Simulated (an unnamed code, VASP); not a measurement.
## One calculation of ZnSe, two programs

```
Zn Se
1.0
     3.92270    0.00000    0.00000
     0.00000    3.92270    0.00000
     0.00000    0.00000    5.88690
Zn Se
2 2
Cartesian
  0.0000 0.0000 0.0000
  1.9613 1.9613 0.0000
  0.0000 1.9613 1.6466
  1.9613 0.0000 4.2403
```

Alike in both runs: task single point; functional LDA; k mesh 8 × 8 × 6; occupations gaussian, width 0.05 eV; no spin polarisation.

|  | VASP | unnamed code |
| --- | --- | --- |
| version | VASP 6.6.1 | unnamed code |
| potentials or method | VASP PAW LDA potentials, release 64 (Zn, Se), cutoff 520 eV | scalar-relativistic, plane waves, PAW |
| valence electrons in the cell | 36 | 56 |

|  | VASP | unnamed code | unnamed code less VASP |
| --- | --- | --- | --- |
| gap on the k mesh at the Fermi level (eV) | 1.23 | 1.21 | -0.023 |
| least direct gap on the mesh (eV) | 1.23 | 1.21 | -0.023 |
| pressure (GPa) | -4.6 | -5.0 | -0.32 |
| traceless stress, the component that is largest in VASP (GPa) | -3.90 | -3.89 | +0.004 |
| rms of the force components (eV/Å) | 0.531 | 0.551 | +0.0206 |

LDA's correlation is that of Perdew and Zunger in VASP and of Perdew and Wang (1992) in the unnamed code. Atom by atom the forces differ by 0.021 eV/Å (rms over components). VASP's potentials hold 36 valence electrons a cell and the unnamed code's 56, so a difference there can come from the potentials and not from the codes.

Time and hardware:

- unnamed code: 30 s of wall time on 1 thread of an Arm Neoverse N1, started by `dft run input.yaml --threads 1 --pin off --max-ram 2048MiB --backend cpu --events-out ev --progress --plain --runs-dir out`.

Each time is that of a single run on a shared host, so it is rough. A run may also have computed things that aren't shown. The unnamed code was a development build.
